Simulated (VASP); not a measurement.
# Hf4Si4O15 (a cell with a defect) in VASP: single point with LDA

Aim: the single point of Hf4Si4O15 (a cell with a defect) with LDA.

All numbers are computed with VASP 6.6.1; they aren't measurements. Logs are shortened: lines on timing, memory, paths and dates and some standing lists are left out, and cuts for length are marked.

### Step 1. The cell of the first run

The cell holds a defect, 23 atoms: a = 6.647 Å, b = 6.647 Å, c = 6.015 Å, α = 90.00°, β = 90.00°, γ = 90.00°.

### Step 2. Single point, LDA

Contents of INCAR:

```
PREC = Accurate
ENCUT = 520
EDIFF = 1E-6
ISMEAR = -1
SIGMA = 0.01
LREAL = False
LASPH = True
NELM = 120
ALGO = Normal
ISIF = 2
LWAVE = False
LCHARG = False
NELECT = 144.0
NBANDS = 90
GGA_COMPAT = False
```

Contents of KPOINTS:

```
Automatic mesh
0
Gamma
  1 1 1
  0.25 0.25 0.25
```

Contents of POSCAR:

```
Hf4Si4O15
1.0
    6.6465279200      0.0000000000      0.0000000000
    0.0000000000      6.6465279200      0.0000000000
    0.0000000000      0.0000000000      6.0147349600
Hf Si O
4 4 15
Direct
    0.0012735800      0.0217436200      0.0024570000
    0.5041748900      0.4784559100      0.4835254600
   -0.0161172400      0.5185669500      0.2262712800
    0.5024993700      0.0031220200      0.7534614000
    0.0976500800      0.5432118600      0.7880191900
    0.5053262200     -0.0235650100      0.2528426500
   -0.0019625000      0.0188258800      0.4964425300
    0.4723501200      0.4696516400      0.0068967100
    0.0029237600      0.8341704800      0.3141068100
    0.5397174600      0.3117232700      0.8113707100
    0.6805104600     -0.0308560800      0.0608583400
    0.3214495700     -0.0121010900      0.0687852700
    1.0072020400      0.5159029400      0.5508803300
   -0.0231910600      0.1992240000      0.3059816600
    0.3554947000      0.6128134900      0.8006450400
    0.3113461400      0.4826181300      0.2188040900
    0.8182827900      0.0148108700      0.6856524900
   -0.0087741300      0.7090757100      0.9396160800
    0.5114963900      0.1733916600      0.4231716000
    0.0629067900      0.3408587200      0.9347148000
    0.5124239400      0.7982712200      0.4520694400
    0.1904226500      0.0223720400      0.6725927700
    0.6682311700      0.5060830400      0.1749554100
```

Potentials or basis: VASP PAW LDA potentials, release 64 (Hf_pv, Si, O).

Command:

```console
$ cat potpaw_LDA.64/Hf_pv/POTCAR potpaw_LDA.64/Si/POTCAR potpaw_LDA.64/O/POTCAR > POTCAR
$ mpirun -np 1 vasp_std > vasp.out
```

OUTCAR:

```text
PREC = Accurate
   ENCUT = 520
   EDIFF = 1E-6
   ISMEAR = -1
   LREAL = False
   LASPH = True
   NELM = 120
   ISIF = 2
   NELECT = 144.0

 ion  position               nearest neighbor table
   1  0.001  0.022  0.002-  18 2.11  12 2.18  14 2.18  11 2.19  20 2.20   9 2.25  17 2.26  22 2.35
                             7 2.97   7 3.04   5 3.49   3 3.57   3 3.61   4 3.64   4 3.65
   2  0.504  0.478  0.484-  16 2.04  19 2.06  21 2.13  23 2.16  10 2.27  15 2.33   8 2.88   8 3.16
                             5 3.29   4 3.55   3 3.55   3 3.80   4 3.85
   3  0.984  0.519  0.226-  13 1.96  23 2.12  18 2.14   9 2.17  14 2.18  20 2.18  16 2.19   5 2.75
                             5 3.47   2 3.55   1 3.57   1 3.61   2 3.80
   4  0.502  0.003  0.753-  10 2.10  22 2.13  17 2.14  11 2.21  12 2.25  21 2.27  19 2.29  15 2.79
                             6 3.01   6 3.02   8 3.46   2 3.55   1 3.64   1 3.65   2 3.85
   5  0.098  0.543  0.788-  13 1.56  18 1.60  20 1.63  15 1.78   3 2.75   8 2.86   2 3.29   3 3.47
                             1 3.49
   6  0.505  0.976  0.253-  11 1.64  12 1.65  19 1.66  21 1.69   4 3.01   4 3.02
   7  0.998  0.019  0.496-   9 1.65  17 1.65  22 1.66  14 1.66   1 2.97   1 3.04
   8  0.472  0.470  0.007-  10 1.64  23 1.67  16 1.67  15 1.75   5 2.86   2 2.88   2 3.16   4 3.46

   9  0.003  0.834  0.314-   7 1.65   3 2.17   1 2.25
  10  0.540  0.312  0.811-   8 1.64   4 2.10   2 2.27
  11  0.681  0.969  0.061-   6 1.64   1 2.19   4 2.21
  12  0.321  0.988  0.069-   6 1.65   1 2.18   4 2.25
  13  0.007  0.516  0.551-   5 1.56   3 1.96
  14  0.977  0.199  0.306-   7 1.66   3 2.18   1 2.18
  15  0.355  0.613  0.801-   8 1.75   5 1.78   2 2.33   4 2.79
  16  0.311  0.483  0.219-   8 1.67   2 2.04   3 2.19
  17  0.818  0.015  0.686-   7 1.65   4 2.14   1 2.26
  18  0.991  0.709  0.940-   5 1.60   1 2.11   3 2.14
  19  0.511  0.173  0.423-   6 1.66   2 2.06   4 2.29
  20  0.063  0.341  0.935-   5 1.63   3 2.18   1 2.20
  21  0.512  0.798  0.452-   6 1.69   2 2.13   4 2.27
  22  0.190  0.022  0.673-   7 1.66   4 2.13   1 2.35
  23  0.668  0.506  0.175-   8 1.67   3 2.12   2 2.16

  LATTYP: Found a simple tetragonal cell.
 ALAT       =     6.6465279200
 C/A-ratio  =     0.9049439094

  Lattice vectors:

 A1 = (   6.6465279200,   0.0000000000,   0.0000000000)
 A2 = (   0.0000000000,   6.6465279200,   0.0000000000)
 A3 = (   0.0000000000,   0.0000000000,   6.0147349600)

Analysis of symmetry for initial positions (statically):
=====================================================================
 Subroutine PRICEL returns:
 Original cell was already a primitive cell.

 Routine SETGRP: Setting up the symmetry group for a
 simple tetragonal supercell.

 Subroutine GETGRP returns: Found  1 space group operations
 (whereof  1 operations were pure point group operations)
 out of a pool of 16 trial point group operations.

The static configuration has the point symmetry C_1 .

Analysis of symmetry for dynamics (positions and initial velocities):
=====================================================================
 Subroutine PRICEL returns:
 Original cell was already a primitive cell.

 Routine SETGRP: Setting up the symmetry group for a
 simple tetragonal supercell.

 Subroutine GETGRP returns: Found  1 space group operations
 (whereof  1 operations were pure point group operations)
 out of a pool of 16 trial point group operations.

The dynamic configuration has the point symmetry C_1 .

 Subroutine INISYM returns: Found  1 space group operations
 (whereof  1 operations are pure point group operations),
 and found     1 'primitive' translations

----------------------------------------------------------------------------------------

                                     Primitive cell

  volume of cell :     265.7089

  direct lattice vectors                    reciprocal lattice vectors
     6.646527920  0.000000000  0.000000000     0.150454495  0.000000000  0.000000000
     0.000000000  6.646527920  0.000000000     0.000000000  0.150454495  0.000000000
     0.000000000  0.000000000  6.014734960     0.000000000  0.000000000  0.166258365

  length of vectors
     6.646527920  6.646527920  6.014734960     0.150454495  0.150454495  0.166258365

  position of ions in fractional coordinates (direct lattice)
     0.001273580  0.021743620  0.002457000
     0.504174890  0.478455910  0.483525460
     0.983882760  0.518566950  0.226271280
     0.502499370  0.003122020  0.753461400
     0.097650080  0.543211860  0.788019190
     0.505326220  0.976434990  0.252842650
[... 15 lines left out ...]
     0.190422650  0.022372040  0.672592770
     0.668231170  0.506083040  0.174955410

  ion indices of the primitive-cell ions
   primitive index   ion index
                 1           1
                 2           2
                 3           3
                 4           4
                 5           5
                 6           6
[... 15 lines left out ...]
                22          22
                23          23

----------------------------------------------------------------------------------------

 KPOINTS: Automatic mesh

Automatic generation of k-mesh.
 Grid dimensions read from file:
 generate k-points for:    1    1    1

 Generating k-lattice:

  Cartesian coordinates                     Fractional coordinates (reciprocal lattice)
     0.150454495  0.000000000  0.000000000     1.000000000  0.000000000  0.000000000
     0.000000000  0.150454495  0.000000000     0.000000000  1.000000000  0.000000000
     0.000000000  0.000000000  0.166258365     0.000000000  0.000000000  1.000000000

  Length of vectors
     0.150454495  0.150454495  0.166258365

  Shift w.r.t. Gamma in fractional coordinates (k-lattice)
     0.250000000  0.250000000  0.250000000

 Subroutine IBZKPT returns following result:
 ===========================================

 Found      4 irreducible k-points:

 Following reciprocal coordinates:
            Coordinates               Weight
  0.250000  0.250000  0.250000      2.000000
 -0.250000  0.250000  0.250000      2.000000
 -0.250000 -0.250000  0.250000      2.000000
  0.250000 -0.250000  0.250000      2.000000
   k-points           NKPTS =      4   k-points in BZ     NKDIM =      4   number of bands    NBANDS=     90
   number of dos      NEDOS =    301   number of ions     NIONS =     23
   total plane-waves  NPLWV = 120000
   dimension x,y,z NGX =    50 NGY =   50 NGZ =   48
   dimension x,y,z NGXF=   100 NGYF=  100 NGZF=   96
   ions per type =               4   4  15
   NGX,Y,Z   is equivalent  to a cutoff of  12.51, 12.51, 13.27 a.u.
   NGXF,Y,Z  is equivalent  to a cutoff of  25.01, 25.01, 26.53 a.u.
 SYSTEM =  unknown system
   PREC   = accura    normal or accurate (medium, high low for compatibility)
   ISTART =      0    job   : 0-new  1-cont  2-samecut
   ICHARG =      2    charge: 1-file 2-atom 10-const
   ISPIN  =      1    spin polarized calculation?
   LNONCOLLINEAR =      F non collinear calculations
   LSORBIT =      F    spin-orbit coupling
   LASPH  =      T    aspherical Exc in radial PAW
   ENCUT  =  520.0 eV  38.22 Ry    6.18 a.u.  12.36 12.36 11.18*2*pi/ulx,y,z
   NELM   =    120;   NELMIN=  2; NELMDL= -5     # of ELM steps
   EDIFF  = 0.1E-05   stopping-criterion for ELM
   LREAL  =      F    real-space projection
   EDIFFG = 0.1E-04   stopping-criterion for IOM
   NSW    =      0    number of steps for IOM
   IBRION =     -1    ionic relax: 0-MD 1-quasi-New 2-CG
   NFREE  =      0    steps in history (QN), initial steepest desc. (CG)
   ISIF   =      2    stress and relaxation
   ISYM   =      2    0-nonsym 1-usesym 2-fastsym
   POTIM  = 0.5000    time-step for ionic-motion
   TEBEG  =    0.0;   TEEND  =   0.0 temperature during run
   PSTRESS=    0.0 pullay stress
   NELECT =     144.0000    total number of electrons
   NUPDOWN=      -1.0000    fix difference up-down
   EMIN   =  10.00;   EMAX   =-10.00  energy-range for DOS
   EFERMI =   0.00;   METHOD = LEGACY
   ISMEAR =    -1;   SIGMA  =   0.01  broadening in eV -4-tet -1-fermi 0-gaus
   EFERMI_NEDOS =   21; number of points for ismear=-14 and -15
   IALGO  =     38    algorithm
   IMIX   =      4    mixing-type and parameters
     AMIX     =   0.40;   BMIX     =  1.00
     AMIX_MAG =   1.60;   BMIX_MAG =  1.00
  volume/ion in A,a.u.               =      11.55        77.96
  Fermi-wavevector in a.u.,A,eV,Ry     =   1.334731  2.522275 24.238857  1.781506
  Thomas-Fermi vector in A             =   2.463489
   LORBIT       =      0    0 simple, 1 ext, 2 COOP (PROOUT), +10 PAW based schemes
   GGA     = CA    functional components
   LHFCALC =     F    Hartree Fock is set to
   AEXX    =    0.0000 exact exchange contribution
   IVDW    =     0    specifies the selected vdW correction
   LEPSILON=     F    determine dielectric tensor
   LRPA    =     F    only Hartree local field effects (RPA)
 non-spin polarized calculation
  energy-cutoff  :      520.00
  volume of cell :      265.71
 maximum number of plane-waves:      7149
 NGX is ok and might be reduce to    50
   NGX = 25   NGY = 25   NGZ = 23

 number of electron     143.9999991 magnetization

 Free energy of the ion-electron system (eV)
  ---------------------------------------------------
  ext. energy  EPLUGINS =         0.00000000
  ---------------------------------------------------
  free energy    TOTEN  =      -234.10804516 eV

  energy without entropy =     -234.10804516  energy(sigma->0) =     -234.10804516

 E-fermi :   3.1244     XC(G=0): -11.1222

 val. band max:        2.8245901188   @ k =  -0.2500  -0.2500   0.2500
 cond. band min:       5.6460381537   @ k =  -0.2500  -0.2500   0.2500
 fundamental gap:      2.8214480349
 Fermi energy:         3.1243695909

 k-point     1 :       0.2500    0.2500    0.2500
  band No.  band energies     occupation
      1     -27.8022      2.00000
      2     -27.6682      2.00000
      3     -27.4788      2.00000
      4     -26.6442      2.00000
      5     -26.4773      2.00000
      6     -26.3903      2.00000
[... 76 lines left out ...]
     83       9.2690      0.00000
     84       9.3889      0.00000

 k-point     2 :      -0.2500    0.2500    0.2500
  band No.  band energies     occupation
      1     -27.8022      2.00000
      2     -27.6681      2.00000
      3     -27.4788      2.00000
      4     -26.6442      2.00000
      5     -26.4772      2.00000
      6     -26.3903      2.00000
[... 76 lines left out ...]
     83       9.2790      0.00000
     84       9.4156      0.00000

 k-point     3 :      -0.2500   -0.2500    0.2500
  band No.  band energies     occupation
      1     -27.8022      2.00000
      2     -27.6682      2.00000
      3     -27.4788      2.00000
      4     -26.6443      2.00000
      5     -26.4772      2.00000
      6     -26.3903      2.00000
[... 76 lines left out ...]
     83       9.3047      0.00000
     84       9.4099      0.00000

 k-point     4 :       0.2500   -0.2500    0.2500
  band No.  band energies     occupation
      1     -27.8022      2.00000
      2     -27.6682      2.00000
      3     -27.4788      2.00000
      4     -26.6443      2.00000
      5     -26.4772      2.00000
      6     -26.3903      2.00000
[... 76 lines left out ...]
     83       9.3330      0.00000
     84       9.4121      0.00000
 [bands above 84 left out]

------------------------ aborting loop because EDIFF is reached ----------------------------------------

  FORCE on cell =-STRESS in cart. coord.  units (eV):
  Direction    XX          YY          ZZ          XY          YZ          ZX
  --------------------------------------------------------------------------------------
  -------------------------------------------------------------------------------------
  Total      -36.3450453    -37.0471458    -33.2251559     -3.7315330      2.3615601     -4.1777203
  in kB     -219.1541177   -223.3876580   -200.3417433    -22.5004758     14.2397849    -25.1909057
  external PRESSURE =    -214.2945064 kB  Pullay stress =       0.0000000 kB

 VOLUME and BASIS-vectors are now :
 -----------------------------------------------------------------------------
  energy-cutoff  :      520.00
  volume of cell :      265.71
      direct lattice vectors                 reciprocal lattice vectors
     6.646527920  0.000000000  0.000000000     0.150454495  0.000000000  0.000000000
     0.000000000  6.646527920  0.000000000     0.000000000  0.150454495  0.000000000
     0.000000000  0.000000000  6.014734960     0.000000000  0.000000000  0.166258365

 POSITION                                       TOTAL-FORCE (eV/Angst)
 -----------------------------------------------------------------------------------
      0.00846      0.14452      0.01478         0.072185     -0.247173      0.077206
      3.35101      3.18007      2.90828        -0.179951     -0.096201     -0.408778
      6.53940      3.44667      1.36096         0.123821      0.011425      0.055832
      3.33988      0.02075      4.53187         0.037744      0.424030     -0.025779
      0.64903      3.61047      4.73973        -0.028874      0.082453      0.077726
      3.35866      6.48990      1.52078         0.000839      0.024807      0.010336
[... 15 lines left out ...]
      1.26565      0.14870      4.04547         0.105956     -0.070159      0.214435
      4.44142      3.36370      1.05231        -0.000977     -0.063629      0.289409
 -----------------------------------------------------------------------------------
    total drift:                                0.000492      0.001143      0.000154

  FREE ENERGIE OF THE ION-ELECTRON SYSTEM (eV)
  ---------------------------------------------------
  free  energy   TOTEN  =      -234.1080451599 eV

  energy  without entropy=     -234.1080451599  energy(sigma->0) =     -234.10804516
```

Run time: 2.7 min. Hardware: 1 thread of Intel Xeon (Emerald Rapids), shared host; peak memory 0.3 GiB.

Results:

* Free energy: -234.1080 eV
* Largest force: 0.458 eV/Å

Forces in eV/Å, atoms in the order of the input:
```
Hf   0.072 -0.247  0.077
Hf  -0.180 -0.096 -0.409
Hf   0.124  0.011  0.056
Hf   0.038  0.424 -0.026
Si  -0.029  0.082  0.078
Si   0.001  0.025  0.010
Si  -0.013 -0.031  0.023
Si  -0.033 -0.005  0.021
O   -0.079 -0.005 -0.269
O   -0.219 -0.145 -0.177
O    0.044  0.119 -0.263
O   -0.040  0.045 -0.222
O    0.160 -0.029 -0.428
O    0.047  0.012 -0.301
O   -0.053 -0.290 -0.084
O    0.075  0.019  0.160
O   -0.057  0.007  0.226
O    0.198  0.057  0.342
O   -0.024  0.136  0.242
O   -0.086  0.084  0.316
O   -0.050 -0.040  0.124
O    0.106 -0.070  0.214
O   -0.001 -0.064  0.289
```

Caveat: the cell carries a net charge on a neutralising background, which shifts energy and pressure; the cell is charged against a uniform background, so pressure and absolute levels hang on convention; spin-orbit coupling is left out, which moves the levels of the heavy elements.
